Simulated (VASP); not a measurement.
## WSeS (v_ha.b): single point with PBEsol+D3(BJ)

The system is WSeS (v_ha.b), a slab with vacuum.

```
S W Se
1.0
     3.11677    0.00000    0.00000
    -1.55838    2.69920    0.00000
     0.00000    0.00000   24.52000
S W Se
1 1 1
Direct
  0.00000 0.00000 0.55353
  0.33333 0.66667 0.61710
  0.00000 0.00000 0.68802
```

```
Program             : VASP 6.6.1
Task                : single point
Functional          : PBEsol
Dispersion          : D3(BJ)
Potentials or basis : VASP PAW PBE potentials, release 64 (S, W_sv, Se)
Cutoff              : 400 eV
k mesh              : 12 × 12 × 1
Occupations         : gaussian, width 0.04 eV
Spin                : no spin polarisation
```

The largest force is 0.137 eV/Å. The band gap on the k mesh is 1.69 eV, indirect (least direct gap 2.26 eV) and the dispersion energy per atom is -0.283 eV.

Forces in eV/Å, atoms in the order of the input:
```
S    0.000  0.000 -0.137
W    0.000  0.000  0.060
Se   0.000  0.000  0.077
```

Levels at points of the mesh, in eV from the valence-band top:
| k point | band 10 | band 11 | band 12 | band 13 | band 14 | band 15 | band 16 | band 17 |
| --- | --- | --- | --- | --- | --- | --- | --- | --- |
| (0.00, 0.00, 0.00) | -2.50 | -0.95 | -0.95 | -0.48 | 3.28 | 3.28 | 3.58 | 3.58 |
| (0.50, 0.00, 0.00) | -3.15 | -2.42 | -1.02 | -0.66 | 3.15 | 3.24 | 4.06 | 4.88 |

Run time: 2.5 min on 1 thread of Intel Xeon 8259CL, on a shared host, peak memory 0.27 GiB.

Caveat: the PAW data sets were made with another functional, which shifts forces and pressure a little; spin-orbit coupling is left out, which moves the levels of the heavy elements.
